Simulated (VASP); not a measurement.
Crystal: Cr.

```
CELL_PARAMETERS angstrom
-1.44195 1.44195 1.44195
1.44195 -1.44195 1.44195
1.44195 1.44195 -1.44195
ATOMIC_POSITIONS crystal
Cr 0.00000 0.00000 0.00000
```

- Program: VASP 6.6.1
- Task: relaxation of cell and atoms
- Functional: revPBE
- Potentials or basis: VASP PAW PBE potentials, release 64 (Cr_pv)
- Cutoff: 600 eV
- k mesh: 15 × 15 × 15
- Occupations: fermi-dirac, width 0.1 eV
- Spin: no spin polarisation

At the start: pressure -5.6 GPa; volume 11.99 Å³/atom.

Problem. How do energy, volume and symmetry change on relaxing?

Solution. Over 3 steps the energy falls by 5.1 meV/atom and the volume is 11.71 Å³/atom (-2.4 %); space group Im-3m (No. 229, to 0.05 Å).

Step by step:
```tsv
step	energy change (eV)	largest force (eV/Å)	pressure (GPa)	volume (Å³)
1	0.0000	0.0000	-5.60	11.99
2	0.0077	0.0000	9.90	11.28
3	-0.0051	0.0000	-0.05	11.71
```

Final structure:
```
Cr
1.0
    -1.43052    1.43052    1.43052
     1.43052   -1.43052    1.43052
     1.43052    1.43052   -1.43052
Cr
1
Direct
  0.00000 0.00000 0.00000
```

Caveat: the PAW data sets were made with another functional, which shifts forces and pressure a little; the run has no spin polarisation.

Run time: the revPBE cell relaxation behind this took 15 s on one MPI rank of Intel Xeon 6975P-C (Granite Rapids). The command was `mpirun -np 1 vasp_std > vasp.out`. The host was shared with other jobs, which can slow a run.
